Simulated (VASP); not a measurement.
# AgBiSeS (P1) in VASP: a series of runs

The runs below take AgBiSeS through single point, with LDA.

Everything below comes from runs of VASP 6.6.1. Logs are shortened: lines on timing, memory, paths and dates and some standing lists are left out, and cuts for length are marked.

### Step 1. The cell of the first run

The typed cell holds 4 atoms: a = 4.031 Å, b = 4.031 Å, c = 5.932 Å, α = 90.00°, β = 90.00°, γ = 90.00°.

### Step 2. Single point, LDA

Contents of INCAR:

```
SYSTEM = AgBiSeS
PREC     = Accurate       ! precision mode
ENCUT    = 500            ! plane-wave cutoff, eV
EDIFF    = 1E-6           ! SCF threshold, eV
ISMEAR   = -1             ! smearing method
SIGMA    = 0.1            ! smearing width, eV
LREAL    = .FALSE.        ! projectors in reciprocal space
LASPH    = .TRUE.         ! aspherical terms in the spheres
NELM     = 120            ! most SCF steps
ALGO     = Normal         ! electronic algorithm
ISIF     = 2              ! what is computed and relaxed
LWAVE    = .FALSE.        ! write WAVECAR
LCHARG   = .FALSE.        ! write CHGCAR
GGA      = CA             ! functional
NBANDS   = 27             ! bands
GGA_COMPAT= .FALSE.
```

Contents of KPOINTS:

```
Automatic mesh
0
G
  4 4 2
  0 0 0
```

Contents of POSCAR:

```
AgBiSeS
1.0
    4.0309459358      0.0000000000      0.0000000000
    0.0000000000      4.0309459358      0.0000000000
    0.0000000000      0.0000000000      5.9322041779
Ag Bi Se S
1 1 1 1
Direct
    0.9744600000      0.0326200000      0.9894700000
    0.4992700000      0.4909000000      0.4958100000
    0.4985300000      0.4951800000      0.9945500000
    0.9836100000      0.9943400000      0.4985100000
```

Potentials or basis: VASP PAW LDA potentials, release 64 (Ag, Bi_d, Se, S).

The run is started by

```sh
$ cat potpaw_LDA.64/Ag/POTCAR potpaw_LDA.64/Bi_d/POTCAR potpaw_LDA.64/Se/POTCAR potpaw_LDA.64/S/POTCAR > POTCAR
$ mpirun -np 1 vasp_std > vasp.out
```

OUTCAR:

```text
SYSTEM = AgBiSeS
   PREC = Accurate
   ENCUT = 500
   EDIFF = 1E-6
   ISMEAR = -1
   LREAL = .FALSE.
   LASPH = .TRUE.
   NELM = 120
   ISIF = 2
   GGA = CA

 ion  position               nearest neighbor table
   1  0.974  0.033  0.989-   3 2.68   3 2.82   3 2.89   4 2.92   4 3.02   3 3.03
   2  0.499  0.491  0.496-   4 2.80   4 2.82   4 2.89   4 2.91   3 2.96   3 2.97
   3  0.499  0.495  0.995-   1 2.68   1 2.82   1 2.89   2 2.96   2 2.97   1 3.03
   4  0.984  0.994  0.499-   2 2.80   2 2.82   2 2.89   2 2.91   1 2.92   1 3.02

  LATTYP: Found a simple tetragonal cell.
 ALAT       =     4.0309459358
 C/A-ratio  =     1.4716655277

  Lattice vectors:

 A1 = (   4.0309459358,   0.0000000000,   0.0000000000)
 A2 = (   0.0000000000,   4.0309459358,   0.0000000000)
 A3 = (   0.0000000000,   0.0000000000,   5.9322041779)

Analysis of symmetry for initial positions (statically):
=====================================================================
 Subroutine PRICEL returns:
 Original cell was already a primitive cell.

 Routine SETGRP: Setting up the symmetry group for a
 simple tetragonal supercell.

 Subroutine GETGRP returns: Found  1 space group operations
 (whereof  1 operations were pure point group operations)
 out of a pool of 16 trial point group operations.

The static configuration has the point symmetry C_1 .

Analysis of symmetry for dynamics (positions and initial velocities):
=====================================================================
 Subroutine PRICEL returns:
 Original cell was already a primitive cell.

 Routine SETGRP: Setting up the symmetry group for a
 simple tetragonal supercell.

 Subroutine GETGRP returns: Found  1 space group operations
 (whereof  1 operations were pure point group operations)
 out of a pool of 16 trial point group operations.

The dynamic configuration has the point symmetry C_1 .

 Subroutine INISYM returns: Found  1 space group operations
 (whereof  1 operations are pure point group operations),
 and found     1 'primitive' translations

----------------------------------------------------------------------------------------

                                     Primitive cell

  volume of cell :      96.3896

  direct lattice vectors                    reciprocal lattice vectors
     4.030945936  0.000000000  0.000000000     0.248080727  0.000000000  0.000000000
     0.000000000  4.030945936  0.000000000     0.000000000  0.248080727  0.000000000
     0.000000000  0.000000000  5.932204178     0.000000000  0.000000000  0.168571406

  length of vectors
     4.030945936  4.030945936  5.932204178     0.248080727  0.248080727  0.168571406

  position of ions in fractional coordinates (direct lattice)
     0.974460000  0.032620000  0.989470000
[... 82 lines left out ...]
   NFREE  =      0    steps in history (QN), initial steepest desc. (CG)
   ISIF   =      2    stress and relaxation
   ISYM   =      2    0-nonsym 1-usesym 2-fastsym
   POTIM  = 0.5000    time-step for ionic-motion
   TEBEG  =    0.0;   TEEND  =   0.0 temperature during run
   PSTRESS=    0.0 pullay stress
   NELECT =      38.0000    total number of electrons
   NUPDOWN=      -1.0000    fix difference up-down
   EMIN   =  10.00;   EMAX   =-10.00  energy-range for DOS
   EFERMI =   0.00;   METHOD = LEGACY
   ISMEAR =    -1;   SIGMA  =   0.10  broadening in eV -4-tet -1-fermi 0-gaus
   EFERMI_NEDOS =   21; number of points for ismear=-14 and -15
   IALGO  =     38    algorithm
   IMIX   =      4    mixing-type and parameters
     AMIX     =   0.40;   BMIX     =  1.00
     AMIX_MAG =   1.60;   BMIX_MAG =  1.00
  volume/ion in A,a.u.               =      24.10       162.62
  Fermi-wavevector in a.u.,A,eV,Ry     =   1.200400  2.268427 19.605456  1.440960
  Thomas-Fermi vector in A             =   2.336237
   LORBIT       =      0    0 simple, 1 ext, 2 COOP (PROOUT), +10 PAW based schemes
   GGA     = CA    functional components
   LHFCALC =     F    Hartree Fock is set to
   AEXX    =    0.0000 exact exchange contribution
   IVDW    =     0    specifies the selected vdW correction
   LEPSILON=     F    determine dielectric tensor
   LRPA    =     F    only Hartree local field effects (RPA)
 non-spin polarized calculation
  energy-cutoff  :      500.00
  volume of cell :       96.39
 maximum number of plane-waves:      2482
 NGX is ok and might be reduce to    30
   NGX = 15   NGY = 15   NGZ = 21

 number of electron      38.0000006 magnetization

 Free energy of the ion-electron system (eV)
  ---------------------------------------------------
  ext. energy  EPLUGINS =         0.00000000
  ---------------------------------------------------
  free energy    TOTEN  =       -17.35383662 eV

  energy without entropy =      -17.28274845  energy(sigma->0) =      -17.31829254

 E-fermi :   5.4099     XC(G=0): -10.3706

 val. band max:        5.3858113212   @ k =   0.0000   0.5000   0.0000
 cond. band min:       5.6488416561   @ k =   0.5000   0.2500   0.5000
 fundamental gap:      0.2630303349
 Fermi energy:         5.4098857923

 k-point     1 :       0.0000    0.0000    0.0000
  band No.  band energies     occupation
      1     -17.8810      2.00000
      2     -17.8626      2.00000
      3     -17.8597      2.00000
      4     -17.8229      2.00000
      5     -17.8219      2.00000
      6      -8.9905      2.00000
[... 589 lines left out ...]
     26      11.5125      0.00000
     27      14.2365      0.00000

------------------------ aborting loop because EDIFF is reached ----------------------------------------

  FORCE on cell =-STRESS in cart. coord.  units (eV):
  Direction    XX          YY          ZZ          XY          YZ          ZX
  --------------------------------------------------------------------------------------
  -------------------------------------------------------------------------------------
  Total       -4.0602025     -4.0755974     -0.5994219     -0.2375397      0.0006529     -0.0149808
  in kB      -67.4882606    -67.7441534     -9.9635275     -3.9483606      0.0108525     -0.2490095
  external PRESSURE =     -48.3986472 kB  Pullay stress =       0.0000000 kB

 VOLUME and BASIS-vectors are now :
 -----------------------------------------------------------------------------
  energy-cutoff  :      500.00
  volume of cell :       96.39
      direct lattice vectors                 reciprocal lattice vectors
     4.030945936  0.000000000  0.000000000     0.248080727  0.000000000  0.000000000
     0.000000000  4.030945936  0.000000000     0.000000000  0.248080727  0.000000000
     0.000000000  0.000000000  5.932204178     0.000000000  0.000000000  0.168571406

 POSITION                                       TOTAL-FORCE (eV/Angst)
 -----------------------------------------------------------------------------------
      3.92800      0.13149      5.86974         0.171527     -0.184011      0.002691
      2.01253      1.97879      2.94125        -0.025312      0.049641     -0.006771
      2.00955      1.99604      5.89987        -0.116607      0.231811      0.000767
      3.96488      4.00813      2.95726        -0.029607     -0.097441      0.003312
 -----------------------------------------------------------------------------------
    total drift:                                0.000129     -0.000186     -0.000034

  FREE ENERGIE OF THE ION-ELECTRON SYSTEM (eV)
  ---------------------------------------------------
  free  energy   TOTEN  =       -17.3538366205 eV

  energy  without entropy=      -17.2827484546  energy(sigma->0) =      -17.31829254
```

Run time: 58 s. Hardware: 1 thread of Intel Xeon (Emerald Rapids), shared host; peak memory 0.2 GiB.

What came out:

| Item | Value |
| --- | --- |
| Free energy | -17.3538 eV |
| Pressure | -4.8 GPa |
| Largest force | 0.259 eV/Å |
| Band gap on the k mesh | zero (bands 19 and 20 overlap by 0.02 eV) |

Forces on the atoms (eV/Å):
```
Ag   0.172 -0.184  0.003
Bi  -0.025  0.050 -0.007
Se  -0.117  0.232  0.001
S   -0.030 -0.097  0.003
```

Stress tensor (GPa, compression positive):
```
-6.75 -0.39 -0.02
-0.39 -6.77  0.00
-0.02  0.00 -1.00
```

Caveat: the k points lie up to 0.53 Å⁻¹ apart; spin-orbit coupling is left out, which moves the levels of the heavy elements.

[end of part 1 of 2]

The gap in the log of VASP goes by the Fermi energy; the results here count the filled bands.